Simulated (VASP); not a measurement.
# LiH (P6_3/mmc) in VASP: a series of runs

LiH is run at these levels: PBE, PBEsol; tasks: dielectric tensor, vibrations by perturbation theory.

All numbers are computed with VASP 6.6.1; they aren't measurements. Logs are shortened: lines on timing, memory, paths and dates and some standing lists are left out, and cuts for length are marked.

## 1. The cell of the first run

It takes space group P6_3/mmc (No. 194, hexagonal). The conventional cell has a = 3.256 Å, b = 3.256 Å, c = 4.068 Å, α = 90.00°, β = 90.00°, γ = 120.00°. Li (site symmetry -6m2) has 5 H at 1.88 to 2.03 Å within 2.5 Å. H (site symmetry -6m2) has 5 Li at 1.88 to 2.03 Å within 2.5 Å.

## 2. Dielectric tensor, PBE

Contents of INCAR:

```
PREC = Accurate ; ENCUT = 520
EDIFF = 1E-8 ; ISMEAR = 0
SIGMA = 0.01 ; LREAL = False
LASPH = True ; NELM = 100
ALGO = Normal ; ISIF = 2
LWAVE = False ; LCHARG = False
GGA = PE ; LEPSILON = True
```

Contents of KPOINTS:

```
Automatic mesh
0
Gamma
  9 9 6
```

Contents of POSCAR:

```
LiH
1.0
    3.2558279323      0.0000000000      0.0000000000
   -1.6279139661      2.8196296997      0.0000000000
    0.0000000000      0.0000000000      4.0684430705
Li H
2 2
Direct
    0.3333333333      0.6666666667     -0.0625093483
    0.6666666667      0.3333333333      0.4374906517
    0.3333333333      0.6666666667      0.4375093483
    0.6666666667      0.3333333333      0.9375093483
```

Potentials or basis: VASP PAW PBE potentials, release 64 (Li_sv, H).

Launch:

```sh
cat potpaw_PBE.64/Li_sv/POTCAR potpaw_PBE.64/H/POTCAR > POTCAR
mpirun -np 1 vasp_std > vasp.out
```

OUTCAR:

```text
PREC = Accurate
   ENCUT = 520
   EDIFF = 1E-8
   ISMEAR = 0
   LREAL = False
   LASPH = True
   NELM = 100
   ISIF = 2
   GGA = PE
   LEPSILON = True

 ion  position               nearest neighbor table
   1  0.333  0.667  0.937-
   2  0.667  0.333  0.437-
   3  0.333  0.667  0.438-
   4  0.667  0.333  0.938-

  LATTYP: Found a hexagonal cell.
 ALAT       =     3.2558279323
 C/A-ratio  =     1.2495878637

  Lattice vectors:

 A1 = (   3.2558279323,   0.0000000000,   0.0000000000)
 A2 = (  -1.6279139661,   2.8196296997,   0.0000000000)
 A3 = (   0.0000000000,   0.0000000000,   4.0684430705)

Analysis of symmetry for initial positions (statically):
=====================================================================
 Subroutine PRICEL returns:
 Original cell was already a primitive cell.

 Routine SETGRP: Setting up the symmetry group for a
 hexagonal supercell.

 Subroutine GETGRP returns: Found 12 space group operations
 (whereof  6 operations were pure point group operations)
 out of a pool of 24 trial point group operations.

The static configuration has the point symmetry C_3v.
 The point group associated with its full space group is C_6v.

Analysis of symmetry for dynamics (positions and initial velocities):
=====================================================================
 Subroutine PRICEL returns:
 Original cell was already a primitive cell.

 Routine SETGRP: Setting up the symmetry group for a
 hexagonal supercell.

 Subroutine GETGRP returns: Found 12 space group operations
 (whereof  6 operations were pure point group operations)
 out of a pool of 24 trial point group operations.

The dynamic configuration has the point symmetry C_3v.
 The point group associated with its full space group is C_6v.

 Subroutine INISYM returns: Found 12 space group operations
 (whereof  6 operations are pure point group operations),
 and found     1 'primitive' translations

[... 431 lines left out ...]
 -----------------------------------------------------------------------------------
     -0.00000      1.87975      3.81413        -0.000000      0.000000     -0.000112
      1.62791      0.93988      1.77991         0.000000      0.000000     -0.000112
     -0.00000      1.87975      1.77998        -0.000000     -0.000000      0.000112
      1.62791      0.93988      3.81420        -0.000000      0.000000      0.000112
 -----------------------------------------------------------------------------------
    total drift:                               -0.000000     -0.000000     -0.000416

  FREE ENERGIE OF THE ION-ELECTRON SYSTEM (eV)
  ---------------------------------------------------
  free  energy   TOTEN  =       -12.1624928920 eV

  energy  without entropy=      -12.1624928920  energy(sigma->0) =      -12.16249289

 HEAD OF MICROSCOPIC STATIC DIELECTRIC TENSOR (INDEPENDENT PARTICLE, excluding Hartree and local field effects)
 ------------------------------------------------------
           3.418365     0.000000     0.000000
           0.000000     3.418365     0.000000
           0.000000     0.000000     4.154637
 ------------------------------------------------------

 Free energy of the ion-electron system (eV)
  ---------------------------------------------------
  ---------------------------------------------------
  free energy    TOTEN  =        -0.28001807 eV

  energy without entropy =       -0.28001807

------------------------ aborting loop because EDIFF is reached ----------------------------------------

--------------------------------------- Ionic step        2  -------------------------------------------

------------------------ aborting loop because EDIFF is reached ----------------------------------------

--------------------------------------- Ionic step        3  -------------------------------------------

 Free energy of the ion-electron system (eV)
  ---------------------------------------------------
  ---------------------------------------------------
  free energy    TOTEN  =        -0.36545161 eV

  energy without entropy =       -0.36545161

------------------------ aborting loop because EDIFF is reached ----------------------------------------

 PIEZOELECTRIC TENSOR FIELD DIRECTION 3  (e Angst)
 -----------------------------------------------------------------------------
    -0.00087 -0.00000  0.00000           (  0.00001  0.00000  0.00000)
    -0.00000 -0.00087  0.00000           (  0.00000  0.00001 -0.00000)
     0.00000 -0.00000  0.00048           (  0.00000  0.00000  0.00001)

 PIEZOELECTRIC TENSOR FIELD DIRECTION 3  (C/m^2)
 -----------------------------------------------------------------------------
    -0.00037 -0.00000  0.00000
    -0.00000 -0.00037  0.00000
     0.00000 -0.00000  0.00021

 MACROSCOPIC STATIC DIELECTRIC TENSOR (including local field effects in DFT)
 ------------------------------------------------------
           3.343516     0.000000     0.000000
           0.000000     3.343516    -0.000000
           0.000000    -0.000000     4.124851
 ------------------------------------------------------

 PIEZOELECTRIC TENSOR (including local field effects)  for field in x, y, z        (e  Angst)
          XX          YY          ZZ          XY          YZ          ZX
  --------------------------------------------------------------------------------
  x     0.00000     0.00000     0.00000    -0.00000     0.00000     0.00009
  y     0.00000     0.00000     0.00000     0.00000     0.00009     0.00000
  z    -0.00087    -0.00087     0.00048    -0.00000     0.00000     0.00000

 PIEZOELECTRIC TENSOR (including local field effects)  for field in x, y, z        (C/m^2)
          XX          YY          ZZ          XY          YZ          ZX
  --------------------------------------------------------------------------------
  x     0.00000     0.00000     0.00000    -0.00000     0.00000     0.00004
  y     0.00000     0.00000     0.00000     0.00000     0.00004     0.00000
  z    -0.00037    -0.00037     0.00021    -0.00000     0.00000     0.00000

 BORN EFFECTIVE CHARGES (including local field effects) (in |e|, cummulative output)
 ---------------------------------------------------------------------------------
 ion    1
    1     0.78975     0.00000    -0.00000
    2     0.00000     0.78975     0.00000
    3     0.00000    -0.00000     1.06407
 ion    2
    1     0.78975     0.00000     0.00000
    2     0.00000     0.78975    -0.00000
    3     0.00000     0.00000     1.06407
 ion    3
    1    -0.78975    -0.00000     0.00000
    2    -0.00000    -0.78975     0.00000
    3     0.00000    -0.00000    -1.06407
 ion    4
    1    -0.78975    -0.00000     0.00000
    2    -0.00000    -0.78975     0.00000
    3     0.00000    -0.00000    -1.06407
```

Run time: 12 min. Hardware: 1 thread of Oxide Virtual Turin-like, shared host; peak memory 0.19 GiB.

Results:

```yaml
Band_gap_on_the_k_mesh: 1.83 eV (least direct gap 3.07 eV)
Electronic_dielectric_tensor_diagonal: 3.34, 3.34, 4.12
Born_charges_mean_of_the_diagonal: Li +0.88; H -0.88 e
```

Electronic dielectric tensor:
```
3.34 0.00 0.00
0.00 3.34 0.00
0.00 0.00 4.12
```

Born effective charge tensors (e):
atom 1, Li
```
0.79 0.00 0.00
0.00 0.79 0.00
0.00 0.00 1.06
```
atom 2, Li
```
0.79 0.00 0.00
0.00 0.79 0.00
0.00 0.00 1.06
```
atom 3, H
```
-0.79  0.00  0.00
 0.00 -0.79  0.00
 0.00  0.00 -1.06
```
atom 4, H
```
-0.79  0.00  0.00
 0.00 -0.79  0.00
 0.00  0.00 -1.06
```

Caveat: the cutoff is under 1.25 times the usual one of these potentials, so pressure, stress and relaxed cells hold a basis-set (Pulay) error; the structure was generated, so it needn't be the stable form of LiH. A k mesh can miss the band edges.

## 3. Vibrations by perturbation theory, PBEsol

This run uses another cell than the first one, of 9.16 Å³/atom.

Contents of INCAR:

```
SYSTEM = LiH
PREC = Accurate ; ENCUT = 520
EDIFF = 1E-8 ; ISMEAR = 0
SIGMA = 0.01 ; LREAL = .False.
LASPH = .True. ; NELM = 60
ALGO = Normal ; ISIF = 2
LWAVE = .False. ; LCHARG = .True.
GGA = PS ; IBRION = 8
NSW = 1 ; LEPSILON = .True.
```

Contents of KPOINTS:

```
regular mesh
0
Gamma
  9 9 6
  0 0 0
```

Contents of POSCAR:

```
LiH
1.0
    3.2346278338      0.0000000000      0.0000000000
   -1.6173139169      2.8012698758      0.0000000000
    0.0000000000      0.0000000000      4.0428258565
Li H
2 2
Direct
    0.3333333333      0.6666666667     -0.0625031287
    0.6666666667      0.3333333333      0.4374968713
    0.3333333333      0.6666666667      0.4375031287
    0.6666666667      0.3333333333      0.9375031287
```

Potentials or basis: VASP PAW PBE potentials, release 64 (Li_sv, H).

Launch:

```sh
cat potpaw_PBE.64/Li_sv/POTCAR potpaw_PBE.64/H/POTCAR > POTCAR
mpirun -np 1 vasp_std > vasp.out
```

OUTCAR:

```text
SYSTEM = LiH
   PREC = Accurate
   ENCUT = 520
   EDIFF = 1E-8
   ISMEAR = 0
   LREAL = .False.
   LASPH = .True.
   NELM = 60
   ISIF = 2
   GGA = PS
   IBRION = 8
   NSW = 1
   LEPSILON = .True.

 ion  position               nearest neighbor table
   1  0.333  0.667  0.937-
   2  0.667  0.333  0.437-
   3  0.333  0.667  0.438-
   4  0.667  0.333  0.938-

  LATTYP: Found a hexagonal cell.
 ALAT       =     3.2346278338
 C/A-ratio  =     1.2498581179

  Lattice vectors:

 A1 = (   3.2346278338,   0.0000000000,   0.0000000000)
 A2 = (  -1.6173139169,   2.8012698758,   0.0000000000)
 A3 = (   0.0000000000,   0.0000000000,   4.0428258565)

Analysis of symmetry for initial positions (statically):
=====================================================================
 Subroutine PRICEL returns:
 Original cell was already a primitive cell.

 Routine SETGRP: Setting up the symmetry group for a
 hexagonal supercell.

 Subroutine GETGRP returns: Found 12 space group operations
 (whereof  6 operations were pure point group operations)
 out of a pool of 24 trial point group operations.

The static configuration has the point symmetry C_3v.
 The point group associated with its full space group is C_6v.

Analysis of symmetry for dynamics (positions and initial velocities):
=====================================================================
 Subroutine PRICEL returns:
 Original cell was already a primitive cell.

 Routine SETGRP: Setting up the symmetry group for a
 hexagonal supercell.

 Subroutine GETGRP returns: Found 12 space group operations
 (whereof  6 operations were pure point group operations)
 out of a pool of 24 trial point group operations.

The dynamic configuration has the point symmetry C_3v.
 The point group associated with its full space group is C_6v.

 Subroutine INISYM returns: Found 12 space group operations
 (whereof  6 operations are pure point group operations),
 and found     1 'primitive' translations

----------------------------------------------------------------------------------------

                                     Primitive cell

  volume of cell :      36.6323

  direct lattice vectors                    reciprocal lattice vectors
     3.234627834  0.000000000  0.000000000     0.309154577  0.178490478  0.000000000
    -1.617313917  2.801269876  0.000000000     0.000000000  0.356980957  0.000000000
     0.000000000  0.000000000  4.042825857     0.000000000  0.000000000  0.247351737

  length of vectors
[... 496 lines left out ...]
           3.518022     0.000000    -0.000000
           0.000000     3.518022     0.000000
           0.000000     0.000000     4.499510
 ------------------------------------------------------

 PIEZOELECTRIC TENSOR (including local field effects)  for field in x, y, z        (e  Angst)
          XX          YY          ZZ          XY          YZ          ZX
  --------------------------------------------------------------------------------
  x     0.00000    -0.00000     0.00000    -0.00000     0.00000     0.00006
  y     0.00000     0.00000    -0.00000     0.00000     0.00006     0.00000
  z    -0.00087    -0.00087     0.00083     0.00000     0.00000    -0.00000

 PIEZOELECTRIC TENSOR (including local field effects)  for field in x, y, z        (C/m^2)
          XX          YY          ZZ          XY          YZ          ZX
  --------------------------------------------------------------------------------
  x     0.00000    -0.00000     0.00000    -0.00000     0.00000     0.00003
  y     0.00000     0.00000    -0.00000     0.00000     0.00003     0.00000
  z    -0.00038    -0.00038     0.00036     0.00000     0.00000    -0.00000

 BORN EFFECTIVE CHARGES (including local field effects) (in |e|, cummulative output)
 ---------------------------------------------------------------------------------
 ion    1
    1     0.77146     0.00000     0.00000
    2     0.00000     0.77146     0.00000
    3    -0.00000     0.00000     1.06946
 ion    2
    1     0.77146     0.00000     0.00000
    2     0.00000     0.77146     0.00000
    3     0.00000     0.00000     1.06946
 ion    3
    1    -0.77146     0.00000     0.00000
    2     0.00000    -0.77146     0.00000
    3    -0.00000     0.00000    -1.06946
 ion    4
    1    -0.77146     0.00000     0.00000
    2     0.00000    -0.77146     0.00000
    3     0.00000     0.00000    -1.06946

 INTERNAL STRAIN TENSOR FOR ION    4 for displacements in x,y,z  (eV/Angst):
          X           Y           Z          XY          YZ          ZX
  --------------------------------------------------------------------------------
  x     0.00000     0.00000     0.00000     2.22984    -0.00000    -0.00045
  y     2.22984    -2.22984    -0.00000     0.00000    -0.00043    -0.00000
  z     0.00240     0.00240    -0.00061     0.00000     0.00000     0.00000

 SECOND DERIVATIVES (NOT SYMMETRIZED)
 ------------------------------------
               1X          1Y          1Z          2X          2Y          2Z          3X          3Y          3Z          4X          4Y          4Z
  1X    -3.370288    0.000000    0.000000    0.615690   -0.000000   -0.000000    0.549487    0.000000    0.000000    2.205111    0.000000   -0.000000
  1Y    -0.000000   -3.370288    0.000000    0.000000    0.615690    0.000000    0.000000    0.549487    0.000000    0.000000    2.205111    0.000000
  1Z     0.000000    0.000000   -2.491269    0.000000    0.000000    1.819387    0.000000    0.000000    0.155065    0.000000    0.000000    0.516816
  2X     0.615690   -0.000000    0.000000   -3.370288    0.000000    0.000000    2.205111    0.000000    0.000000    0.549487    0.000000    0.000000
  2Y     0.000000    0.615690    0.000000    0.000000   -3.370288    0.000000   -0.000000    2.205111    0.000000   -0.000000    0.549487    0.000000
  2Z     0.000000    0.000000    1.819387    0.000000    0.000000   -2.491269    0.000000    0.000000    0.516816   -0.000000    0.000000    0.155065
  3X     0.537038    0.000000    0.000000    2.187589    0.000000   -0.000000   -3.175956    0.000000    0.000000    0.451329   -0.000000    0.000000
  3Y     0.000000    0.537038    0.000000    0.000000    2.187589    0.000000   -0.000000   -3.175956    0.000000    0.000000    0.451329    0.000000
  3Z     0.000000   -0.000000    0.150508   -0.000000    0.000000    0.540097    0.000000   -0.000000   -2.049231    0.000000    0.000000    1.358626
  4X     2.187589   -0.000000    0.000000    0.537038   -0.000000    0.000000    0.451329    0.000000    0.000000   -3.175956    0.000000   -0.000000
  4Y     0.000000    2.187589   -0.000000    0.000000    0.537038    0.000000    0.000000    0.451329   -0.000000   -0.000000   -3.175956    0.000000
  4Z     0.000000   -0.000000    0.540097    0.000000    0.000000    0.150508    0.000000   -0.000000    1.358626    0.000000    0.000000   -2.049231

 Eigenvectors and eigenvalues of the dynamical matrix
 ----------------------------------------------------

   1 f  =   30.273057 THz   190.211229 2PiTHz 1009.800496 cm-1   125.199249 meV
             X         Y         Z           dx          dy          dz
     -0.000000  1.867513  3.790137    -0.136183   -0.000001    0.000000
      1.617314  0.933757  1.768724     0.136183    0.000001    0.000000
     -0.000000  1.867513  1.768749    -0.693869   -0.000003   -0.000000
      1.617314  0.933757  3.790162     0.693869    0.000003   -0.000000
[... 71 lines left out ...]
  12 f/i=    0.062331 THz     0.391637 2PiTHz    2.079136 cm-1     0.257780 meV
             X         Y         Z           dx          dy          dz
     -0.000000  1.867513  3.790137    -0.000000    0.000000   -0.662613
      1.617314  0.933757  1.768724    -0.000000    0.000000   -0.662613
     -0.000000  1.867513  1.768749    -0.000000    0.000000   -0.246867
      1.617314  0.933757  3.790162    -0.000000    0.000000   -0.246867

--------------------------------------------------------------------------------------------------------

 MACROSCOPIC STATIC DIELECTRIC TENSOR IONIC CONTRIBUTION
 ------------------------------------------------------
           2.146141    -0.000000     0.000000
          -0.000000     2.146141     0.000000
           0.000000     0.000000    16.585064
 ------------------------------------------------------

 ELASTIC MODULI CONTR FROM IONIC RELAXATION (kBar)
 Direction    XX          YY          ZZ          XY          YZ          ZX
 --------------------------------------------------------------------------------
 XX        -158.2833    158.2826      0.0025      0.0000     -0.0000      0.0000
 YY         158.2826   -158.2833      0.0025     -0.0000      0.0000     -0.0000
 ZZ           0.0025      0.0025     -0.0193     -0.0000      0.0000      0.0000
 XY           0.0000     -0.0000     -0.0000   -158.2829     -0.0000     -0.0000
 YZ          -0.0000      0.0000      0.0000     -0.0000     -0.0003      0.0000
 ZX           0.0000     -0.0000      0.0000     -0.0000      0.0000     -0.0003
 --------------------------------------------------------------------------------

 PIEZOELECTRIC TENSOR IONIC CONTR  for field in x, y, z        (C/m^2)
          XX          YY          ZZ          XY          YZ          ZX
  --------------------------------------------------------------------------------
  x     0.00000    -0.00000    -0.00000     0.00000    -0.00000     0.00074
  y     0.00000    -0.00000    -0.00000    -0.00000     0.00075    -0.00000
  z     0.00215     0.00215    -0.01685    -0.00000     0.00000    -0.00000
```

It took 24 min on 1 thread of Oxide Virtual Turin-like, shared host; peak memory 0.28 GiB.

What came out:

```
Electronic dielectric tensor (diagonal) : 3.52, 3.52, 4.50
Born charges (mean of the diagonal)     : Li +0.87; H -0.87 e
Highest phonon frequency at Γ           : 1010 cm⁻¹
```

Phonon frequencies in cm⁻¹ (negative: imaginary):
```csv
q point,frequencies
"(0.000, 0.000, 0.000)",-2 -2 -2 348 348 407 462 921 921 964 1010 1010
```

Electronic dielectric tensor:
```
3.52 0.00 0.00
0.00 3.52 0.00
0.00 0.00 4.50
```

Born effective charge tensors (e):
atom 1, Li
```
0.77 0.00 0.00
0.00 0.77 0.00
0.00 0.00 1.07
```
atom 2, Li
```
0.77 0.00 0.00
0.00 0.77 0.00
0.00 0.00 1.07
```
atom 3, H
```
-0.77  0.00  0.00
 0.00 -0.77  0.00
 0.00  0.00 -1.07
```
atom 4, H
```
-0.77  0.00  0.00
 0.00 -0.77  0.00
 0.00  0.00 -1.07
```

Caveat: the cutoff is under 1.25 times the usual one of these potentials, so pressure, stress and relaxed cells hold a basis-set (Pulay) error; the structure was generated, so it needn't be the stable form of LiH; the PAW data sets were made with another functional, which shifts forces and pressure a little.
